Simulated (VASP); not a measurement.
# Be2Co (P6/mmm) in VASP: notebook, part 2 of 2

VASP 6.6.1. Earlier steps stand in the parts before.

### Step 3. Single point, PBE, collinear spin, ferromagnetic start

This run uses another cell than the first one, of 8.45 Å³/atom.

INCAR

```
SYSTEM = Be2Co
PREC = Accurate ; ENCUT = 520
EDIFF = 1E-6 ; ISMEAR = 0
SIGMA = 0.1 ; LREAL = .FALSE.
LASPH = .TRUE. ; NELM = 150
ALGO = Normal ; ISIF = 2
LWAVE = .FALSE. ; LCHARG = .TRUE.
ISPIN = 2 ; MAGMOM = 0 0 3
LORBIT = 11 ; LMAXMIX = 4
GGA = PE ; LELF = .TRUE.
LVHAR = .TRUE. ; NBANDS = 18
```

KPOINTS

```
Automatic mesh
0
G
  6 6 6
  0 0 0
```

POSCAR

```
Be2Co
1.0
    3.4970500309      0.0000000000      0.0000000000
   -1.7485250155      3.0285341651      0.0000000000
    0.0000000000      0.0000000000      2.3923075298
Be Co
2 1
Direct
    0.3333333333      0.6666666667      0.5000000000
    0.6666666667      0.3333333333      0.5000000000
    0.0000000000      0.0000000000      0.0000000000
```

Potentials or basis: VASP PAW PBE potentials, release 64 (Be, Co).

Launch:

```sh
> cat potpaw_PBE.64/Be/POTCAR potpaw_PBE.64/Co/POTCAR > POTCAR
> mpirun -np 1 vasp_std > vasp.out
```

It took 60 s on 1 thread of Intel Xeon 8259CL, shared host; peak memory 0.16 GiB.

Results (log left out):

```
Free energy                                           : -15.3732 eV
Pressure                                              : 0.3 GPa
Net moment                                            : 0.00 μB per cell
Valence electrons inside the program's atomic spheres : Be 1.20; Co 8.48
```

Stress tensor (GPa, compression positive):
```
0.35 0.00 0.00
0.00 0.35 0.00
0.00 0.00 0.11
```

Levels at points of the mesh, in eV from the Fermi level:
Spin up:
```
           k point  band 3  band 4  band 5  band 6  band 7  band 8  band 9  band 10
(0.00, 0.00, 0.00)   -3.08   -2.73   -0.15   -0.15    4.01    4.01    4.35     4.35
(0.50, 0.00, 0.00)   -2.87   -1.75   -1.09   -1.06   -0.38   -0.18    6.45    12.86
(0.00, 0.00, 0.50)   -2.44   -2.44   -1.20   -1.20    1.67    4.34    4.34     6.47
(0.50, 0.00, 0.50)   -2.88   -2.19   -1.74   -0.62   -0.19    3.40    4.14     5.12
```
Spin down:
```csv
k point,band 4,band 5,band 6,band 7,band 8,band 9
"(0.00, 0.00, 0.00)",-2.73,-0.15,-0.15,4.01,4.01,4.35
"(0.50, 0.00, 0.00)",-1.75,-1.09,-1.06,-0.38,-0.18,6.45
"(0.00, 0.00, 0.50)",-2.44,-1.20,-1.20,1.67,4.34,4.34
"(0.50, 0.00, 0.50)",-2.19,-1.74,-0.62,-0.19,3.40,4.14
```

Caveat: the k points lie up to 0.44 Å⁻¹ apart; the moments typed at the start vanished in this run.

### Step 4. Single point, PBE

This run uses another cell than the first one: it holds 6 atoms, not 3.

INCAR

```
PREC     = Accurate       # precision mode
ENCUT    = 520            # plane-wave cutoff, eV
EDIFF    = 1E-6           # SCF threshold, eV
ISMEAR   = 0              # smearing method
SIGMA    = 0.2            # smearing width, eV
LREAL    = F              # projectors in reciprocal space
LASPH    = T              # aspherical terms in the spheres
NELM     = 80             # most SCF steps
ALGO     = Normal         # electronic algorithm
ISIF     = 2              # what is computed and relaxed
LWAVE    = F              # write WAVECAR
LCHARG   = F              # write CHGCAR
GGA      = PE             # functional
NBANDS   = 22             # bands
```

KPOINTS

```
Automatic mesh
0
Gamma
  8 6 4
```

POSCAR

```
Be2Co
1.0
    0.0000000000      0.0000000000     -2.3907682497
    1.7503728610     -3.0317347273      0.0000000000
   -5.2511185828     -3.0317347274      0.0000000000
Be Co
4 2
Direct
    0.5000000000      0.5000000000      0.8333333333
    0.5000000000      0.0000000000      0.3333333333
    0.5000000000      0.0000000000      0.6666666667
    0.5000000000      0.5000000000      0.1666666667
    0.0000000000      0.5000000000      0.5000000000
    0.0000000000      0.0000000000      0.0000000000
```

Potentials or basis: VASP PAW PBE potentials, release 64 (Be, Co).

Launch:

```sh
> cat potpaw_PBE.64/Be/POTCAR potpaw_PBE.64/Co/POTCAR > POTCAR
> mpirun -np 1 vasp_std > vasp.out
```

OUTCAR:

```text
PREC = Accurate
   ENCUT = 520
   EDIFF = 1E-6
   ISMEAR = 0
   LREAL = F
   LASPH = T
   NELM = 80
   ISIF = 2
   GGA = PE

 ion  position               nearest neighbor table
   1  0.500  0.500  0.833-   3 2.02   3 2.02   4 2.02   5 2.35   5 2.35   6 2.35   6 2.35   6 2.35
                             6 2.35
   2  0.500  0.000  0.333-   4 2.02   4 2.02   3 2.02   6 2.35   6 2.35   5 2.35   5 2.35   5 2.35
                             5 2.35
   3  0.500  0.000  0.667-   1 2.02   1 2.02   2 2.02   6 2.35   6 2.35   5 2.35   5 2.35   5 2.35
                             5 2.35
   4  0.500  0.500  0.167-   2 2.02   2 2.02   1 2.02   5 2.35   5 2.35   6 2.35   6 2.35   6 2.35
[... 831 lines left out ...]
  Total        0.0387462      0.0399927     -0.0699900     -0.0010795     -0.0000000      0.0000000
  in kB        1.2232636      1.2626169     -2.2096697     -0.0340809     -0.0000000      0.0000000
  external PRESSURE =       0.0920703 kB  Pullay stress =       0.0000000 kB

 VOLUME and BASIS-vectors are now :
 -----------------------------------------------------------------------------
  energy-cutoff  :      520.00
  volume of cell :       50.75
      direct lattice vectors                 reciprocal lattice vectors
     0.000000000  0.000000000 -2.390768250     0.000000000  0.000000000 -0.418275590
     1.750372861 -3.031734727  0.000000000     0.142826712 -0.247383121  0.000000000
    -5.251118583 -3.031734727  0.000000000    -0.142826712 -0.082461040  0.000000000

 POSITION                                       TOTAL-FORCE (eV/Angst)
 -----------------------------------------------------------------------------------
     -3.50075     -4.04231     -1.19538        -0.004581     -0.002645      0.000000
     -1.75037     -1.01058     -1.19538        -0.004581     -0.002645      0.000000
     -3.50075     -2.02116     -1.19538         0.004581      0.002645     -0.000000
     -0.00000     -2.02116     -1.19538         0.004581      0.002645     -0.000000
     -1.75037     -3.03173      0.00000         0.000000      0.000000     -0.000000
      0.00000      0.00000      0.00000         0.000000     -0.000000     -0.000000
 -----------------------------------------------------------------------------------
    total drift:                               -0.000000     -0.000000     -0.000000

  FREE ENERGIE OF THE ION-ELECTRON SYSTEM (eV)
  ---------------------------------------------------
  free  energy   TOTEN  =       -30.7699429218 eV

  energy  without entropy=      -30.7245842337  energy(sigma->0) =      -30.74726358
```

OSZICAR:

```text
N       E                     dE             d eps       ncg     rms          rms(c)
DAV:   1     0.128807111867E+03    0.12881E+03   -0.10990E+04  2648   0.126E+03
DAV:   2    -0.308779890144E+02   -0.15969E+03   -0.15060E+03  2658   0.269E+02
DAV:   3    -0.389925134476E+02   -0.81145E+01   -0.78473E+01  3206   0.731E+01
DAV:   4    -0.391775637969E+02   -0.18505E+00   -0.18449E+00  3196   0.104E+01
DAV:   5    -0.391835943976E+02   -0.60306E-02   -0.60294E-02  3622   0.181E+00    0.264E+01
DAV:   6    -0.578270582122E+02   -0.18643E+02   -0.14697E+02  3060   0.197E+02    0.486E+01
DAV:   7    -0.309844807687E+02    0.26843E+02   -0.60593E+01  3028   0.121E+02    0.670E+00
DAV:   8    -0.308292611924E+02    0.15522E+00   -0.41523E+00  3734   0.220E+01    0.337E+00
DAV:   9    -0.307987652089E+02    0.30496E-01   -0.28846E-01  3270   0.858E+00    0.232E+00
DAV:  10    -0.307700229301E+02    0.28742E-01   -0.54828E-02  3164   0.384E+00    0.904E-01
DAV:  11    -0.307702017955E+02   -0.17887E-03   -0.31220E-03  2944   0.380E-01    0.550E-01
DAV:  12    -0.307699566630E+02    0.24513E-03   -0.33326E-04  4154   0.244E-01    0.101E-01
DAV:  13    -0.307699497335E+02    0.69295E-05   -0.35410E-05  3206   0.431E-02    0.627E-02
DAV:  14    -0.307699436043E+02    0.61292E-05   -0.61359E-06  3274   0.336E-02    0.175E-02
DAV:  15    -0.307699429218E+02    0.68246E-06   -0.14692E-06  1650   0.153E-02
   1 F= -.30769943E+02 E0= -.30747264E+02  d E =-.453587E-01
```

Run time: 2 min. Hardware: 1 thread of Intel Xeon 8259CL, shared host; peak memory 0.2 GiB.

Results:

| Quantity | Value |
| --- | --- |
| Free energy | -30.7699 eV |
| Pressure | 0.0 GPa |
| Largest force | 0.005 eV/Å |
| Band gap on the k mesh | zero (bands 13 and 14 overlap by 2.21 eV) |

Forces in eV/Å, atoms in the order of the input:
```
Be  -0.005 -0.003  0.000
Be  -0.005 -0.003  0.000
Be   0.005  0.003  0.000
Be   0.005  0.003  0.000
Co   0.000  0.000  0.000
Co   0.000  0.000  0.000
```

Stress tensor (GPa, compression positive):
```
 0.12  0.00  0.00
 0.00  0.13  0.00
 0.00  0.00 -0.22
```

Caveat: the run has no spin polarisation. Spin polarisation is off, so any magnetic state and its effect on volume and gap are missing.
